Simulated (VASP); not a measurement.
Runs of VASP 6.6.1 on TiTe2. The structure is trigonal, space group P-3m1 (No. 164). The conventional cell has a = 3.777 Å, b = 3.777 Å, c = 6.498 Å, α = 90.00°, β = 90.00°, γ = 120.00°. Within 3.8 Å of Te (site symmetry 3m) lie 3 Ti at 2.77 Å and 9 Te at 3.78 Å. Within 3.8 Å of Ti (site symmetry -3m) lie 6 Te at 2.77 Å and 6 Ti at 3.78 Å. 

```tsv
task	level	cell	cutoff (eV)	smearing	gap on the mesh (eV)	pressure (GPa)	relaxed volume (Å³/atom)	largest force (eV/Å)
relaxation of cell and atoms	PBE	relaxed	600	fermi-dirac 0.05 eV	none	0.0	(a)	-
relaxation of cell and atoms	PBEsol	relaxed to 5 GPa	600	fermi-dirac 0.05 eV	none	5.0	-	-
relaxation of cell and atoms	PBEsol	relaxed to 30 GPa	600	fermi-dirac 0.05 eV	none	30.0	-	-
relaxation of cell and atoms	PBEsol	relaxed to 10 GPa	600	fermi-dirac 0.05 eV	none	10.0	-	-
relaxation of cell and atoms	PBEsol	relaxed	600	fermi-dirac 0.05 eV	none	0.0	25.38	-
single point	PBE	as given	500	gaussian 0.026 eV	none	0.9	-	0.02
relaxation of cell and atoms	PBEsol	relaxed to 20 GPa	600	fermi-dirac 0.05 eV	none	20.0	-	-
single point	PBE	as given	500	gaussian 0.029 eV	none	0.9	-	0.02
```

Alike in all rows: potentials or basis VASP PAW PBE potentials, release 64 (Te, Ti_sv); no spin polarisation; k mesh 8 × 8 × 4.

Q: Estimate the missing entries.

A: (a) 27.81.

Caveats: spin-orbit coupling is left out, which moves the levels of the heavy elements; the PAW data sets were made with another functional, which shifts forces and pressure a little (at least some runs); this functional lacks dispersion, which binds layers or chains, so the pressure and a relaxed spacing across them are unreliable (at least some runs); the cell is relaxed towards a set pressure, so the run minimises the enthalpy, not the energy (at least some runs); the volume moved by over 15 % at a fixed basis, so the end points are rough (at least some runs).

A k mesh can miss the band edges, and the runs leave out spin-orbit coupling on Te.

A gap of «none» marks levels without a gap at the run's occupations.

Wall times with 3 atoms in the input: PBE single point (2 runs), 30 to 52 s each; PBE cell relaxation, 3.8 min; PBEsol cell relaxation (5 runs), 4.7 to 6.7 min each. They ran on one MPI rank of AMD EPYC 7R13 (Zen 3) or Intel Xeon Platinum 8488C (Sapphire Rapids). Launch command: `mpirun -np 1 vasp_std > vasp.out`. This isn't a like-for-like benchmark. The hosts were shared with other jobs, which can slow a run.
